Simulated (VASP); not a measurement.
# Rh (Fm-3m) in VASP: elastic constants with PBE

Aim: the elastic constants of Rh with PBE.

Everything below comes from runs of VASP 6.6.1. Logs are shortened: lines on timing, memory, paths and dates and some standing lists are left out, and cuts for length are marked.

**1. The cell of the first run**

The structure is cubic, space group Fm-3m (No. 225). The conventional cell has a = 3.835 Å, b = 3.835 Å, c = 3.835 Å, α = 90.00°, β = 90.00°, γ = 90.00°. Rh (site symmetry m-3m) has 12 Rh at 2.71 Å within 3.6 Å.

**2. Elastic constants, PBE**

File INCAR:

```
ALGO = Normal
EDIFF = 1E-8
ENCUT = 600
GGA = PE
IBRION = 6
ISIF = 3
ISMEAR = -1
LASPH = True
LCHARG = False
LREAL = False
LWAVE = False
NELM = 80
NFREE = 2
NSW = 1
POTIM = 0.015
PREC = Accurate
SIGMA = 0.15
```

File KPOINTS:

```
k-points
0
Gamma
  20 20 20
```

File POSCAR:

```
Rh
1.0
    0.0000000000      1.9175463627      1.9175463627
    1.9175463627      0.0000000000      1.9175463627
    1.9175463627      1.9175463627      0.0000000000
Rh
1
Direct
    0.0000000000      0.0000000000      0.0000000000
```

Potentials or basis: VASP PAW PBE potentials, release 64 (Rh_pv).

Command:

```bash
> cat potpaw_PBE.64/Rh_pv/POTCAR > POTCAR
> mpirun -np 1 vasp_std > vasp.out
```

OUTCAR:

```text
EDIFF = 1E-8
   ENCUT = 600
   GGA = PE
   IBRION = 6
   ISIF = 3
   ISMEAR = -1
   LASPH = True
   LREAL = False
   NELM = 80
   NFREE = 2
   NSW = 1
   POTIM = 0.015
   PREC = Accurate

 ion  position               nearest neighbor table
   1  0.000  0.000  0.000-

  LATTYP: Found a face centered cubic cell.
 ALAT       =     3.8350927254

  Lattice vectors:

 A1 = (   0.0000000000,   1.9175463627,   1.9175463627)
 A2 = (   1.9175463627,   0.0000000000,   1.9175463627)
 A3 = (   1.9175463627,   1.9175463627,   0.0000000000)

Analysis of symmetry for initial positions (statically):
=====================================================================
 Subroutine PRICEL returns:
 Original cell was already a primitive cell.

 Routine SETGRP: Setting up the symmetry group for a
 face centered cubic supercell.

 Subroutine GETGRP returns: Found 48 space group operations
 (whereof 48 operations were pure point group operations)
 out of a pool of 48 trial point group operations.

The static configuration has the point symmetry O_h .

Analysis of symmetry for dynamics (positions and initial velocities):
=====================================================================
 Subroutine PRICEL returns:
 Original cell was already a primitive cell.

 Routine SETGRP: Setting up the symmetry group for a
 face centered cubic supercell.

 Subroutine GETGRP returns: Found 48 space group operations
 (whereof 48 operations were pure point group operations)
 out of a pool of 48 trial point group operations.

The dynamic configuration has the point symmetry O_h .

 Subroutine INISYM returns: Found 48 space group operations
 (whereof 48 operations are pure point group operations),
 and found     1 'primitive' translations

----------------------------------------------------------------------------------------

[... 338 lines left out ...]
      4       3.6720      2.00000
      5       8.4923      2.00000
      6       8.4923      2.00000
      7       8.4923      2.00000
      8      10.4946      1.99607
      9      10.4946      1.99607
     10      27.4565      0.00000
     11      32.0691      0.00000
[... 309 lines left out ...]
 k-point    24 :      -0.3500    0.0500    0.0000
  band No.  band energies     occupation
      1     -35.4406      2.00000
      2     -34.9777      2.00000
      3     -34.9555      2.00000
      4       5.7380      2.00000
      5       8.5517      2.00000
      6       8.6330      2.00000
      7       9.9116      1.99992
      8      11.2645      1.50008
      9      11.9913      0.04611
     10      22.5858      0.00000
     11      27.8005      0.00000

 [... further k-points ...]

------------------------ aborting loop because EDIFF is reached ----------------------------------------

  FORCE on cell =-STRESS in cart. coord.  units (eV):
  Direction    XX          YY          ZZ          XY          YZ          ZX
  --------------------------------------------------------------------------------------
  -------------------------------------------------------------------------------------
  Total       -0.0087075     -0.0087075     -0.0087075      0.0000000     -0.0000000     -0.0000000
  in kB       -0.9893199     -0.9893199     -0.9893199      0.0000000     -0.0000000     -0.0000000
  external PRESSURE =      -0.9893199 kB  Pullay stress =       0.0000000 kB
[... 16 lines left out ...]
  FREE ENERGIE OF THE ION-ELECTRON SYSTEM (eV)
  ---------------------------------------------------
  free  energy   TOTEN  =        -7.3105796290 eV

  energy  without entropy=       -7.2038171882  energy(sigma->0) =       -7.25719841

 INTERNAL STRAIN TENSORS FROM STRAINED CELLS
 ============================================

 INTERNAL STRAIN TENSOR FOR ION    1 for displacements in x,y,z  (eV/Angst):
          X           Y           Z          XY          YZ          ZX
  --------------------------------------------------------------------------------
  x     0.00000     0.00000    -0.00000     0.00000    -0.00000     0.00000
  y    -0.00000     0.00000     0.00000    -0.00000    -0.00000     0.00000
  z     0.00000     0.00000     0.00000     0.00000     0.00000    -0.00000

 INTERNAL STRAIN TENSORS FROM DISPLACED ATOMS
 ============================================

 INTERNAL STRAIN TENSOR FOR ION    1 for displacements in x,y,z  (eV/Angst):
          X           Y           Z          XY          YZ          ZX
  --------------------------------------------------------------------------------
  x     0.00000     0.00000     0.00000     0.00000     0.00000     0.00000
  y     0.00000     0.00000     0.00000     0.00000     0.00000     0.00000
  z     0.00000     0.00000     0.00000     0.00000     0.00000     0.00000

 Eigenvectors and eigenvalues of the dynamical matrix
 ----------------------------------------------------

   1 f  =    0.000000 THz     0.000000 2PiTHz    0.000000 cm-1     0.000000 meV
             X         Y         Z           dx          dy          dz
      0.000000  0.000000  0.000000     1.000000    0.000000    0.000000

   2 f  =    0.000000 THz     0.000000 2PiTHz    0.000000 cm-1     0.000000 meV
             X         Y         Z           dx          dy          dz
      0.000000  0.000000  0.000000     0.000000    1.000000    0.000000

   3 f  =    0.000000 THz     0.000000 2PiTHz    0.000000 cm-1     0.000000 meV
             X         Y         Z           dx          dy          dz
      0.000000  0.000000  0.000000     0.000000    0.000000    1.000000

--------------------------------------------------------------------------------------------------------

 ELASTIC MODULI CONTR FROM IONIC RELAXATION (kBar)
 Direction    XX          YY          ZZ          XY          YZ          ZX
 --------------------------------------------------------------------------------
 XX           0.0000      0.0000      0.0000      0.0000      0.0000      0.0000
 YY           0.0000      0.0000      0.0000      0.0000      0.0000      0.0000
 ZZ           0.0000      0.0000      0.0000      0.0000      0.0000      0.0000
 XY           0.0000      0.0000      0.0000      0.0000      0.0000      0.0000
 YZ           0.0000      0.0000      0.0000      0.0000      0.0000      0.0000
 ZX           0.0000      0.0000      0.0000      0.0000      0.0000      0.0000
 --------------------------------------------------------------------------------

 TOTAL ELASTIC MODULI (kBar)
 Direction    XX          YY          ZZ          XY          YZ          ZX
 --------------------------------------------------------------------------------
 XX        3963.9561   1791.7466   1791.7466      0.0000     -0.0000     -0.0000
 YY        1791.7466   3963.9561   1791.7466     -0.0000      0.0000     -0.0000
 ZZ        1791.7466   1791.7466   3963.9561     -0.0000      0.0000     -0.0000
 XY           0.0000     -0.0000     -0.0000   1776.9665      0.0000      0.0000
 YZ          -0.0000      0.0000      0.0000      0.0000   1776.9665      0.0000
 ZX          -0.0000     -0.0000     -0.0000      0.0000      0.0000   1776.9665
 --------------------------------------------------------------------------------
```

stdout:

```text
POSCAR found type information on POSCAR Rh
 POSCAR found :  1 types and       1 ions
 scaLAPACK will be used
 LDA part: xc-table for (Slater+PW92), standard interpolation
 POSCAR, INCAR and KPOINTS ok, starting setup
 FFT: planning ... GRIDC
 FFT: planning ... GRID_SOFT
 FFT: planning ... GRID
 WAVECAR not read
 entering main loop
 Found     1 degrees of freedom:
 Adding 6 more for cell shape distortion
 Finite differences POTIM= 0.01500 DOF=   7
 bond charge predicted
 Finite differences progress:
 bond charge predicted
 Finite differences progress:
 bond charge predicted
 Finite differences progress:
 bond charge predicted
 Finite differences progress:
 bond charge predicted
 Finite differences progress:
 bond charge predicted
 Finite differences progress:
 bond charge predicted
 Finite differences progress:
 bond charge predicted
 Finite differences progress:
 bond charge predicted
 Finite differences progress:
 bond charge predicted
 Finite differences progress:
 bond charge predicted
 Finite differences progress:
 bond charge predicted
 Finite differences progress:
 bond charge predicted
 Finite differences progress:
 bond charge predicted
 Finite differences progress:
```

Run time: 40 min. Hardware: 1 thread of Oxide Virtual Turin-like, shared host; peak memory 0.73 GiB.

What came out:

```yaml
Elastic_constants_C11_C12_C44: 396, 179, 178 GPa
Voigt_bulk_modulus: 252 GPa
```

Elastic tensor in Voigt notation (GPa, in the Cartesian axes of the cell as first typed):
```
396 179 179   0   0   0
179 396 179   0   0   0
179 179 396   0   0   0
  0   0   0 178   0   0
  0   0   0   0 178   0
  0   0   0   0   0 178
```

Clamped-ion elastic tensor (GPa):
```
396 179 179   0   0   0
179 396 179   0   0   0
179 179 396   0   0   0
  0   0   0 178   0   0
  0   0   0   0 178   0
  0   0   0   0   0 178
```
